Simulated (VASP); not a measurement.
# HCO2 (P1) in VASP: a series of runs, part 2 of 2

VASP 6.6.1. Earlier steps stand in the parts before.

**3. Single point, PBE**

File INCAR:

```
SYSTEM = HCO2
PREC     = Accurate       ! precision mode
ENCUT    = 520            ! plane-wave cutoff, eV
EDIFF    = 1E-6           ! SCF threshold, eV
ISMEAR   = -1             ! smearing method
SIGMA    = 0.05           ! smearing width, eV
LREAL    = Auto         
LASPH    = .True.         ! aspherical terms in the spheres
NELM     = 100            ! most SCF steps
ALGO     = Normal         ! electronic algorithm
ISIF     = 2              ! what is computed and relaxed
LWAVE    = .False.        ! write WAVECAR
LCHARG   = .False.        ! write CHGCAR
GGA      = PE             ! functional
NBANDS   = 48             ! bands
```

File KPOINTS:

```
regular mesh
0
Gamma
  2 2 2
  0 0 0
```

File POSCAR:

```
HCO2
1.0
    5.3798660000      0.0000000000      0.0000000000
    0.0000000000      6.0727260000      0.0000000000
   -2.3937950000      0.0000000000      4.9518040000
H C O
4 4 8
Direct
    1.0112729308      0.4264970954      0.8182876382
   -0.0828661337      0.7997890898      0.6924950988
    0.0759690382      0.6800734958      0.2204045233
    0.9432806041      0.1857814761      0.4016314054
    0.4232066904      0.5230270557      1.0249395978
    0.6032859730      0.0230374300      0.5066840287
    0.7041433664      0.5374686755      0.0085625360
    0.2982116436      1.0505166872      0.5287164032
    0.4263446122      0.5765120969      0.2408213249
    0.6820109125      0.1780419535      0.3954922287
    0.7165588579      0.4378758403      0.8051611090
    0.2875420175      0.9480421149      0.7150727290
    0.2024291709      0.4534207537      0.8197618484
    0.7331773363      0.8488774234      0.6559023742
    0.8623117854      0.6980390685      0.1501472999
    0.1232553767      0.1998937545      0.3641905051
```

Potentials or basis: VASP PAW PBE potentials, release 64 (H, C, O).

Started as:

```console
$ cat potpaw_PBE.64/H/POTCAR potpaw_PBE.64/C/POTCAR potpaw_PBE.64/O/POTCAR > POTCAR
$ mpirun -np 1 vasp_std > vasp.out
```

It took 88 s on 1 thread of Intel Xeon Platinum 8375C at 2.90GHz (Ice Lake), shared host; peak memory 0.27 GiB.

Results (log left out):

```yaml
Free_energy: -103.8382 eV
Pressure: -3.9 GPa
Largest_force: 5.046 eV/Å
Band_gap_on_the_k_mesh: 2.68 eV, indirect (least direct gap 2.82 eV)
```

Forces on the atoms (eV/Å):
```
H   -0.024  0.555  0.835
H    1.167  0.742 -0.553
H   -1.024 -0.471 -1.086
H    0.395  0.113 -0.328
C   -0.751  0.045  1.162
C   -0.083  1.965 -0.324
C    0.307 -0.885 -4.958
C    2.253  0.893 -0.306
O   -0.728  0.968  0.585
O   -1.744 -3.410  1.415
O   -0.785  0.725  3.630
O   -0.648 -0.185 -0.289
O    1.307 -0.406 -1.595
O   -1.575  1.629 -1.018
O    1.226 -0.503  1.941
O    0.708 -1.774  0.889
```

Stress tensor (GPa, compression positive):
```
-7.22  0.10 -2.22
 0.10 -3.71  3.31
-2.22  3.31 -0.66
```

Levels at points of the mesh, in eV from the valence-band top:
```tsv
k point	band 30	band 31	band 32	band 33	band 34	band 35	band 36	band 37	band 38	band 39
(0.00, 0.00, 0.00)	-1.69	-1.47	-1.33	-0.52	-0.27	2.91	3.25	5.78	5.86	6.23
(0.50, 0.00, 0.00)	-1.49	-1.44	-1.13	-0.12	0.00	2.94	3.47	5.41	5.90	6.50
(0.00, 0.50, 0.00)	-1.61	-1.53	-1.31	-0.55	-0.25	2.88	3.27	5.78	5.97	6.72
(0.50, 0.50, 0.00)	-1.56	-1.46	-1.16	-0.13	-0.03	2.96	3.46	5.60	5.73	6.82
(0.00, 0.00, 0.50)	-1.52	-1.48	-1.36	-0.48	-0.28	2.75	3.29	5.73	6.02	7.08
(0.50, 0.00, 0.50)	-1.60	-1.30	-1.13	-0.16	-0.02	2.85	3.43	5.56	5.98	6.76
(0.00, 0.50, 0.50)	-1.53	-1.48	-1.39	-0.50	-0.33	2.68	3.33	5.73	6.01	7.13
(0.50, 0.50, 0.50)	-1.51	-1.38	-1.21	-0.19	-0.06	2.76	3.52	5.56	5.92	7.15
```

Caveat: the k points lie up to 0.65 Å⁻¹ apart; forces of over 1 eV/Å act on the atoms, so gaps and moduli don't describe the material at rest. A k mesh can miss the band edges.

**4. Single point, PBE**

INCAR: that of step 3 with these lines changed.

```diff
@@ -7,3 +7,3 @@
 LREAL    = Auto         
-LASPH    = .True.         ! aspherical terms in the spheres
+LASPH    = .TRUE.         ! aspherical terms in the spheres
 NELM     = 100            ! most SCF steps
@@ -11,4 +11,4 @@
 ISIF     = 2              ! what is computed and relaxed
-LWAVE    = .False.        ! write WAVECAR
-LCHARG   = .False.        ! write CHGCAR
+LWAVE    = .FALSE.        ! write WAVECAR
+LCHARG   = .FALSE.        ! write CHGCAR
 GGA      = PE             ! functional
```

File KPOINTS:

```
Automatic mesh
0
G
  2 2 2
  0 0 0
```

File POSCAR:

```
HCO2
1.0
    5.3798660000      0.0000000000      0.0000000000
    0.0000000000      6.0727260000      0.0000000000
   -2.3937950000      0.0000000000      4.9518040000
H C O
4 4 8
Direct
    0.9147844797      0.4704641705      0.7987392070
   -0.0802978348      0.8290510720      0.6344354502
    0.0711884443      0.5954162925      0.3095437542
    0.9280117228      0.1637485373      0.3278805058
    0.3635350807      0.5899986266      1.0203756045
    0.6048666809      0.0501586931      0.5279490061
    0.6746891759      0.5481558035      0.0567873850
    0.3110002180      1.0393849484      0.5542828432
    0.3470290409      0.6295360601      0.2396904239
    0.6758852358      0.1996796826      0.4144348201
    0.7150630351      0.4422725478      0.8666336551
    0.2489783019      0.9237861218      0.7049350095
    0.1634721942      0.5074986094      0.8079883614
    0.7463402864      0.8596468868      0.6478043154
    0.8867099677      0.6268848619      0.2894904564
    0.1247216037      0.1840359667      0.3478934142
```

Started as:

```console
$ cat potpaw_PBE.64/H/POTCAR potpaw_PBE.64/C/POTCAR potpaw_PBE.64/O/POTCAR > POTCAR
$ mpirun -np 1 vasp_std > vasp.out
```

Run time: 97 s. Hardware: 1 thread of Intel Xeon Platinum 8375C at 2.90GHz (Ice Lake), shared host; peak memory 0.27 GiB.

It converged, with:

| Quantity | Value |
| --- | --- |
| Free energy | -103.5520 eV |
| Pressure | -9.5 GPa |
| Largest force | 4.962 eV/Å |
| Band gap on the k mesh | 2.31 eV, indirect (least direct gap 2.33 eV) |

Forces on the atoms (eV/Å):
```
H    0.802  0.469  1.770
H    0.437  0.734 -0.240
H    1.933 -0.449 -0.604
H    0.614  0.098  0.821
C   -1.433 -2.440  2.559
C    0.482 -1.249  0.744
C    2.943 -0.014 -1.123
C   -0.612  1.802 -2.142
O    1.243  0.633 -1.516
O   -1.635 -2.099  0.759
O   -1.656  1.721  2.074
O    1.951  1.331 -1.011
O   -0.121  0.077 -0.475
O   -2.052  2.298 -0.625
O   -4.034 -0.493 -2.848
O    1.139 -2.419  1.857
```

Stress tensor (GPa, compression positive):
```
-12.63  -0.06  -0.36
 -0.06  -5.74   2.23
 -0.36   2.23 -10.11
```

Levels at points of the mesh, in eV from the valence-band top:
```
           k point  band 31  band 32  band 33  band 34  band 35  band 36  band 37  band 38
(0.00, 0.00, 0.00)    -1.62    -1.00    -0.71    -0.11     2.68     2.90     5.57     5.78
(0.50, 0.00, 0.00)    -1.11    -0.81    -0.47    -0.16     2.69     3.09     5.42     5.51
(0.00, 0.50, 0.00)    -1.55    -0.93    -0.84    -0.08     2.72     2.89     5.60     5.83
(0.50, 0.50, 0.00)    -1.05    -0.87    -0.50    -0.17     2.72     3.06     5.39     5.60
(0.00, 0.00, 0.50)    -1.52    -1.00    -0.71     0.00     2.50     2.94     5.64     5.82
(0.50, 0.00, 0.50)    -1.10    -0.72    -0.50    -0.13     2.71     3.08     5.39     5.54
(0.00, 0.50, 0.50)    -1.60    -0.99    -0.74    -0.02     2.31     3.06     5.54     5.88
(0.50, 0.50, 0.50)    -1.08    -0.72    -0.53    -0.14     2.53     3.27     5.29     5.59
```

Caveat: the k points lie up to 0.65 Å⁻¹ apart; forces of over 1 eV/Å act on the atoms, so gaps and moduli don't describe the material at rest. A k mesh can miss the band edges.
